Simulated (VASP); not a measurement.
## Au: single point with PBE

System: Au, a slab with vacuum.

```
Au
1.0
     2.90947    0.00000    0.00000
    -1.45474    2.51968    0.00000
     0.00000    0.00000   29.00142
Au
3
Direct
  0.00000 0.00000 0.24137
  0.66667 0.33333 0.32554
  0.33333 0.66667 0.40984
```

- Program: VASP 6.6.1
- Task: single point
- Functional: PBE
- Potentials or basis: VASP PAW PBE potentials, release 64 (Au)
- Cutoff: 400 eV
- k mesh: 15 × 15 × 1
- Occupations: methfessel-paxton, width 0.1 eV
- Spin: no spin polarisation

The largest force is 0.010 eV/Å. The band gap on the k mesh is zero (an odd number of electrons rules out a gap without spin polarisation).

Forces in eV/Å, atoms in the order of the input:
```
Au   0.000  0.000 -0.005
Au   0.000  0.000  0.010
Au   0.000  0.000 -0.005
```

Levels at points of the mesh, in eV from the Fermi level:
| k point | band 13 | band 14 | band 15 | band 16 | band 17 | band 18 | band 19 | band 20 | band 21 | band 22 |
| --- | --- | --- | --- | --- | --- | --- | --- | --- | --- | --- |
| (0.00, 0.00, 0.00) | -2.75 | -2.30 | -2.30 | -1.88 | -1.88 | -1.51 | 0.46 | 4.67 | 5.16 | 5.25 |

Wall time 96 s on 1 thread of Intel(R) Xeon(R) Processor (Emerald Rapids), with other jobs on the host, peak memory 0.28 GiB.

Caveat: spin-orbit coupling is left out, which moves the levels of the heavy elements.
